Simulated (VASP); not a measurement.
# InSb (Imm2) in VASP: single point with HSE06

Aim: the single point of InSb with HSE06.

Program: VASP 6.6.1. These are calculated values, not measurements. Logs are shortened: lines on timing, memory, paths and dates and some standing lists are left out, and cuts for length are marked.

### Step 1. The cell of the first run

Symmetry: Imm2, No. 44, orthorhombic system. Conventional cell: a = 4.577 Å, b = 4.656 Å, c = 6.585 Å, α = 90.00°, β = 90.00°, γ = 90.00°. In (site symmetry mm2) has 4 Sb at 2.83 to 2.84 Å within 3.7 Å. Sb (site symmetry mm2) has 4 In at 2.83 to 2.84 Å within 3.7 Å.

### Step 2. Single point, HSE06

Contents of POSCAR:

```
InSb
1.0
   -0.0280969121      3.2644880499      3.2925849620
    3.2644880499     -0.0280969121      3.2925849620
    3.2363911379      3.2363911379      0.0000000000
In Sb
1 1
Direct
   -0.0014110174     -0.0014110174      0.0014110174
    0.2514110174      0.2514110174      0.2485889826
```

Contents of INCAR.step1:

```
SYSTEM = InSb
PREC = Accurate
ENCUT = 400
EDIFF = 1E-5
ISMEAR = 0
SIGMA = 0.01
LREAL = .FALSE.
LASPH = .TRUE.
NELM = 120
ALGO = Normal
ISIF = 2
LWAVE = .TRUE.
GGA = PE
NBANDS = 16
GGA_COMPAT = .FALSE.
```

Contents of INCAR.step2:

```
SYSTEM = InSb
PREC = Accurate
ENCUT = 400
EDIFF = 1E-6
ISMEAR = 0
SIGMA = 0.01
LREAL = .FALSE.
LASPH = .TRUE.
NELM = 120
ALGO = Normal
ISIF = 2
LWAVE = .FALSE.
LCHARG = .TRUE.
GGA = PE
LHFCALC = .TRUE.
HFSCREEN = 0.2079
PRECFOCK = Normal
LELF = .TRUE.
LVHAR = .TRUE.
ISTART = 1
NBANDS = 16
GGA_COMPAT = .FALSE.
```

Contents of KPOINTS:

```
Automatic mesh
0
G
  4 4 4
  0 0 0
```

Potentials or basis: VASP PAW PBE potentials, release 64 (In_d, Sb).

The run is started by

```bash
cat potpaw_PBE.64/In_d/POTCAR potpaw_PBE.64/Sb/POTCAR > POTCAR
cp INCAR.step1 INCAR
mpirun -np 1 vasp_std > vasp.out
cp INCAR.step2 INCAR
mpirun -np 1 vasp_std > vasp.out
```

OUTCAR:

```text
SYSTEM = InSb
   PREC = Accurate
   ENCUT = 400
   EDIFF = 1E-6
   ISMEAR = 0
   LREAL = .FALSE.
   LASPH = .TRUE.
   NELM = 120
   ISIF = 2
   GGA = PE
   LHFCALC = .TRUE.
   HFSCREEN = 0.2079
   PRECFOCK = Normal
   ISTART = 1

 ion  position               nearest neighbor table
   1  0.999  0.999  0.001-   2 2.83   2 2.83   2 2.84   2 2.84
   2  0.251  0.251  0.249-   1 2.83   1 2.83   1 2.84   1 2.84

  LATTYP: Found a body centered orthorhombic cell.
 ALAT       =     4.5769482404
 B/A-ratio  =     1.0173631127
 C/A-ratio  =     1.4387687119

  Lattice vectors:

 A1 = (   0.0280969121,  -3.2644880499,  -3.2925849620)
 A2 = (  -0.0280969120,   3.2644880500,  -3.2925849620)
 A3 = (   3.2644880499,  -0.0280969121,   3.2925849620)

Analysis of symmetry for initial positions (statically):
=====================================================================
 Subroutine PRICEL returns:
 Original cell was already a primitive cell.

 Routine SETGRP: Setting up the symmetry group for a
 body centered orthorhombic supercell.

 Subroutine GETGRP returns: Found  4 space group operations
 (whereof  4 operations were pure point group operations)
 out of a pool of  8 trial point group operations.

The static configuration has the point symmetry C_2v.

Analysis of symmetry for dynamics (positions and initial velocities):
=====================================================================
 Subroutine PRICEL returns:
 Original cell was already a primitive cell.

 Routine SETGRP: Setting up the symmetry group for a
 body centered orthorhombic supercell.

 Subroutine GETGRP returns: Found  4 space group operations
 (whereof  4 operations were pure point group operations)
 out of a pool of  8 trial point group operations.

The dynamic configuration has the point symmetry C_2v.

 Subroutine INISYM returns: Found  4 space group operations
 (whereof  4 operations are pure point group operations),
 and found     1 'primitive' translations

----------------------------------------------------------------------------------------

                                     Primitive cell

  volume of cell :      70.1722

  direct lattice vectors                    reciprocal lattice vectors
    -0.028096912  3.264488050  3.292584962    -0.151856370  0.151856370  0.151856370
     3.264488050 -0.028096912  3.292584962     0.151856370 -0.151856370  0.151856370
     3.236391138  3.236391138  0.000000000     0.154493069  0.154493069 -0.151856370

  length of vectors
     4.636678487  4.636678487  4.576948240     0.263022948  0.263022948  0.266076256

  position of ions in fractional coordinates (direct lattice)
     0.998588983  0.998588983  0.001411017
     0.251411017  0.251411017  0.248588983

  ion indices of the primitive-cell ions
   primitive index   ion index
                 1           1
                 2           2

----------------------------------------------------------------------------------------

 KPOINTS: Automatic mesh

Automatic generation of k-mesh.
 Grid dimensions read from file:
 generate k-points for:    4    4    4

 Generating k-lattice:

  Cartesian coordinates                     Fractional coordinates (reciprocal lattice)
    -0.037964092  0.037964092  0.037964092     0.250000000  0.000000000  0.000000000
     0.037964092 -0.037964092  0.037964092     0.000000000  0.250000000  0.000000000
     0.038623267  0.038623267 -0.037964092     0.000000000  0.000000000  0.250000000

  Length of vectors
     0.065755737  0.065755737  0.066519064

  Shift w.r.t. Gamma in fractional coordinates (k-lattice)
     0.000000000  0.000000000  0.000000000

 Subroutine IBZKPT returns following result:
 ===========================================

 Found     18 irreducible k-points:

 Following reciprocal coordinates:
            Coordinates               Weight
  0.000000  0.000000  0.000000      1.000000
  0.250000  0.000000  0.000000      4.000000
  0.500000  0.000000  0.000000      2.000000
  0.250000  0.250000  0.000000      2.000000
  0.500000  0.250000  0.000000      4.000000
 -0.250000  0.250000  0.000000      2.000000
[... 10 lines left out ...]
  0.250000  0.250000  0.500000      2.000000
 -0.250000  0.250000  0.500000      2.000000
   k-points           NKPTS =     18   k-points in BZ     NKDIM =     64   number of bands    NBANDS=     16
   number of dos      NEDOS =    301   number of ions     NIONS =      2
   total plane-waves  NPLWV =  27000
   dimension x,y,z NGX =    30 NGY =   30 NGZ =   30
   dimension x,y,z NGXF=    60 NGYF=   60 NGZF=   60
   ions per type =               1   1
   NGX,Y,Z   is equivalent  to a cutoff of  10.76, 10.76, 10.90 a.u.
   NGXF,Y,Z  is equivalent  to a cutoff of  21.51, 21.51, 21.79 a.u.
 SYSTEM =  InSb
   PREC   = accura    normal or accurate (medium, high low for compatibility)
   ISTART =      1    job   : 0-new  1-cont  2-samecut
   ICHARG =      0    charge: 1-file 2-atom 10-const
   ISPIN  =      1    spin polarized calculation?
   LNONCOLLINEAR =      F non collinear calculations
   LSORBIT =      F    spin-orbit coupling
   LASPH  =      T    aspherical Exc in radial PAW
   ENCUT  =  400.0 eV  29.40 Ry    5.42 a.u.   7.56  7.56  7.46*2*pi/ulx,y,z
   NELM   =    120;   NELMIN=  2; NELMDL=  0     # of ELM steps
   EDIFF  = 0.1E-05   stopping-criterion for ELM
   LREAL  =      F    real-space projection
   EDIFFG = 0.1E-04   stopping-criterion for IOM
   NSW    =      0    number of steps for IOM
   IBRION =     -1    ionic relax: 0-MD 1-quasi-New 2-CG
   NFREE  =      0    steps in history (QN), initial steepest desc. (CG)
   ISIF   =      2    stress and relaxation
   ISYM   =      3    0-nonsym 1-usesym 2-fastsym
   POTIM  = 0.5000    time-step for ionic-motion
   TEBEG  =    0.0;   TEEND  =   0.0 temperature during run
   PSTRESS=    0.0 pullay stress
   NELECT =      18.0000    total number of electrons
   NUPDOWN=      -1.0000    fix difference up-down
   EMIN   =  10.00;   EMAX   =-10.00  energy-range for DOS
   EFERMI =   0.00;   METHOD = LEGACY
   ISMEAR =     0;   SIGMA  =   0.01  broadening in eV -4-tet -1-fermi 0-gaus
   EFERMI_NEDOS =   21; number of points for ismear=-14 and -15
   IALGO  =     38    algorithm
   IMIX   =      1    mixing-type and parameters
     AMIX     =   0.40;   BMIX     =  1.00
     AMIX_MAG =   1.60;   BMIX_MAG =  1.00
  volume/ion in A,a.u.               =      35.09       236.77
  Fermi-wavevector in a.u.,A,eV,Ry     =   1.040185  1.965665 14.721303  1.081985
  Thomas-Fermi vector in A             =   2.174749
   LORBIT       =      0    0 simple, 1 ext, 2 COOP (PROOUT), +10 PAW based schemes
   GGA     = PE    functional components
   LHFCALC =     T    Hartree Fock is set to
   PRECFOCK=normal    Normal, Fast or Accurate (Low or Medium for compatibility)
   ENCUT4O =  -1.0   cutoff for four orbital integrals eV
   NKREDX  =     1    reduce k-point grid by
   NKREDY  =     1    reduce k-point grid by
   NKREDZ  =     1    reduce k-point grid by
   AEXX    =    0.2500 exact exchange contribution
   HFSCREEN=    0.2079 screening length (either q_TF or 0.3 A-1)
   HFSCREENC=   0.2079 screening length for correlation (either q_TF or 0.3 A-1)
   ENCUTFOCK=  -1.0 apply spherical cutoff to Coloumb kernel
   IVDW    =     0    specifies the selected vdW correction
   LEPSILON=     F    determine dielectric tensor
   LRPA    =     F    only Hartree local field effects (RPA)
 non-spin polarized calculation
 Gauss-broadening in eV      SIGMA  =   0.01
  energy-cutoff  :      400.00
  volume of cell :       70.17
 maximum number of plane-waves:      1292
  NGX = 24; NGY = 24; NGZ = 24

 number of electron      18.0000002 magnetization

 Free energy of the ion-electron system (eV)
  ---------------------------------------------------
  ext. energy  EPLUGINS =         0.00000000
  ---------------------------------------------------
  free energy    TOTEN  =        -8.33747796 eV

  energy without entropy =       -8.33747796  energy(sigma->0) =       -8.33747796

 E-fermi :   4.5262     XC(G=0):  -7.1413

 val. band max:        4.4722573764   @ k =   0.0000   0.0000   0.0000
 cond. band min:       4.7460030319   @ k =   0.0000   0.0000   0.0000
 fundamental gap:      0.2737456555
 Fermi energy:         4.5261636565

 k-point     1 :       0.0000    0.0000    0.0000
  band No.  band energies     occupation
      1     -11.9475      2.00000
      2     -11.9457      2.00000
      3     -11.9449      2.00000
      4     -11.8653      2.00000
      5     -11.8635      2.00000
      6      -7.1038      2.00000
[... 8 lines left out ...]
     15      13.3688      0.00000
     16      13.5049      0.00000

 k-point     2 :       0.2500    0.0000    0.0000
  band No.  band energies     occupation
      1     -11.9625      2.00000
      2     -11.9372      2.00000
      3     -11.9367      2.00000
      4     -11.8654      2.00000
      5     -11.8637      2.00000
      6      -6.5444      2.00000
[... 8 lines left out ...]
     15      12.3980      0.00000
     16      12.5492      0.00000

 k-point     3 :       0.5000    0.0000    0.0000
  band No.  band energies     occupation
      1     -11.9788      2.00000
      2     -11.9294      2.00000
      3     -11.9290      2.00000
      4     -11.8639      2.00000
      5     -11.8625      2.00000
      6      -5.6926      2.00000
[... 8 lines left out ...]
     15      14.3674      0.00000
     16      14.5256      0.00000

 k-point     4 :       0.2500    0.2500    0.0000
  band No.  band energies     occupation
      1     -11.9803      2.00000
      2     -11.9267      2.00000
      3     -11.9250      2.00000
      4     -11.8705      2.00000
      5     -11.8616      2.00000
      6      -6.3414      2.00000
[... 8 lines left out ...]
     15      14.0429      0.00000
     16      14.1576      0.00000

 k-point     5 :       0.5000    0.2500    0.0000
  band No.  band energies     occupation
      1     -11.9933      2.00000
      2     -11.9182      2.00000
      3     -11.9175      2.00000
      4     -11.8709      2.00000
      5     -11.8615      2.00000
      6      -5.4286      2.00000
[... 8 lines left out ...]
     15      14.7317      0.00000
     16      14.9532      0.00000

 k-point     6 :      -0.2500    0.2500    0.0000
  band No.  band energies     occupation
      1     -11.9809      2.00000
      2     -11.9261      2.00000
      3     -11.9249      2.00000
      4     -11.8668      2.00000
      5     -11.8642      2.00000
      6      -5.7750      2.00000
[... 8 lines left out ...]
     15      13.3430      0.00000
     16      15.0295      0.00000
[... 153 lines left out ...]
 k-point    15 :       0.2500    0.0000    0.5000
  band No.  band energies     occupation
      1     -11.9945      2.00000
      2     -11.9194      2.00000
      3     -11.9170      2.00000
      4     -11.8728      2.00000
      5     -11.8593      2.00000
      6      -5.3866      2.00000
[... 8 lines left out ...]
     15      14.7490      0.00000
     16      14.9966      0.00000

 k-point    16 :       0.5000    0.0000    0.5000
  band No.  band energies     occupation
      1     -12.0100      2.00000
      2     -11.9066      2.00000
      3     -11.9064      2.00000
      4     -11.8817      2.00000
      5     -11.8558      2.00000
      6      -5.0104      2.00000
[... 8 lines left out ...]
     15      15.4376      0.00000
     16      15.6960      0.00000

 k-point    17 :       0.2500    0.2500    0.5000
  band No.  band energies     occupation
      1     -11.9844      2.00000
      2     -11.9258      2.00000
      3     -11.9242      2.00000
      4     -11.8678      2.00000
      5     -11.8626      2.00000
      6      -5.7224      2.00000
[... 8 lines left out ...]
     15      13.6986      0.00000
     16      15.1298      0.00000

 k-point    18 :      -0.2500    0.2500    0.5000
  band No.  band energies     occupation
      1     -11.9987      2.00000
      2     -11.9192      2.00000
      3     -11.9088      2.00000
      4     -11.8737      2.00000
      5     -11.8609      2.00000
      6      -4.9773      2.00000
[... 8 lines left out ...]
     15      15.0723      0.00000
     16      15.8523      0.00000

------------------------ aborting loop because EDIFF is reached ----------------------------------------

  FORCE on cell =-STRESS in cart. coord.  units (eV):
  Direction    XX          YY          ZZ          XY          YZ          ZX
  --------------------------------------------------------------------------------------
  -------------------------------------------------------------------------------------
  Total       -0.1059360     -0.1059360     -0.2443800      0.2142971      0.0000000      0.0000000
  in kB       -2.4187403     -2.4187403     -5.5797042      4.8928511      0.0000000      0.0000000
  external PRESSURE =      -3.4723950 kB  Pullay stress =       0.0000000 kB

 VOLUME and BASIS-vectors are now :
 -----------------------------------------------------------------------------
  energy-cutoff  :      400.00
  volume of cell :       70.17
      direct lattice vectors                 reciprocal lattice vectors
    -0.028096912  3.264488050  3.292584962    -0.151856370  0.151856370  0.151856370
     3.264488050 -0.028096912  3.292584962     0.151856370 -0.151856370  0.151856370
     3.236391138  3.236391138  0.000000000     0.154493069  0.154493069 -0.151856370

 POSITION                                       TOTAL-FORCE (eV/Angst)
 -----------------------------------------------------------------------------------
      3.23639      3.23639      6.57588        -0.000000     -0.000000      0.016556
      1.61820      1.61820      1.65558         0.000000      0.000000     -0.016556
 -----------------------------------------------------------------------------------
    total drift:                               -0.000000     -0.000001      0.000475

  FREE ENERGIE OF THE ION-ELECTRON SYSTEM (eV)
  ---------------------------------------------------
  free  energy   TOTEN  =        -8.3374779576 eV

  energy  without entropy=       -8.3374779576  energy(sigma->0) =       -8.33747796
```

Wall time 28 min (1 thread of Oxide Virtual Turin-like, shared host); peak memory 0.26 GiB.

What came out:

```yaml
Free_energy: -8.3375 eV
Pressure: -0.3 GPa
Largest_force: 0.017 eV/Å
Band_gap_on_the_k_mesh: 0.27 eV
```

Forces in eV/Å, atoms in the order of the input:
```
In   0.000  0.000  0.017
Sb   0.000  0.000 -0.017
```

Stress tensor (GPa, compression positive):
```
-0.24  0.49  0.00
 0.49 -0.24  0.00
 0.00  0.00 -0.56
```

Caveat: the PAW data sets were made with another functional, which shifts forces and pressure a little; spin-orbit coupling is left out, which moves the levels of the heavy elements.
